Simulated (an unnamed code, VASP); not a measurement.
Sn: VASP beside the unnamed code

```
Sn
1.0
     0.00000    3.27037    3.27037
     3.27037    0.00000    3.27037
     3.27037    3.27037    0.00000
Sn
2
Cartesian
  3.2704 3.2704 3.2704
  4.9055 4.9055 4.9055
```

Alike in both runs: functional PBEsol; k mesh 12 × 12 × 12; occupations gaussian, width 0.1 eV; no spin polarisation.

The unnamed code relaxed the structure, and its values are those at the end. VASP's run is a single point on that final structure, the one shown.

```csv
,VASP,unnamed code
version,VASP 6.6.1,unnamed code
potentials or method,"VASP PAW PBE potentials, release 64 (Sn_d)","scalar-relativistic, plane waves, PAW"
plane-wave cutoff (eV),520,420
valence electrons in the cell,28,28
```

```tsv
	VASP	unnamed code	unnamed code less VASP
gap on the k mesh at the Fermi level (eV)	none	none	-
pressure (GPa)	-0.1	0.0	+0.11
```

VASP's potentials were made for PBE, not for PBEsol. A gap of «none» marks a metal or a gap that the smearing closes. With one functional, cell and mesh, what is left measures potentials, basis and numerics.

Time and hardware:

|  | VASP | unnamed code |
| --- | --- | --- |
| wall time | not given | 3.2 s |
| run on | 1 core | 1 thread |
| processor | Intel Xeon 6975P-C (Granite Rapids) | AMD EPYC 9R45 (Zen 5) |
| launch command | `mpirun -np 1 vasp_std > vasp.out` | `dft run input.yaml --threads 1 --pin off --max-ram 2560MiB --backend cpu --events-out ev --progress --plain --runs-dir out` |

Each run was timed once on a host shared with other jobs, which can slow it. The unnamed code's time covers its whole relaxation, of 2 steps. The unnamed code was a development build.
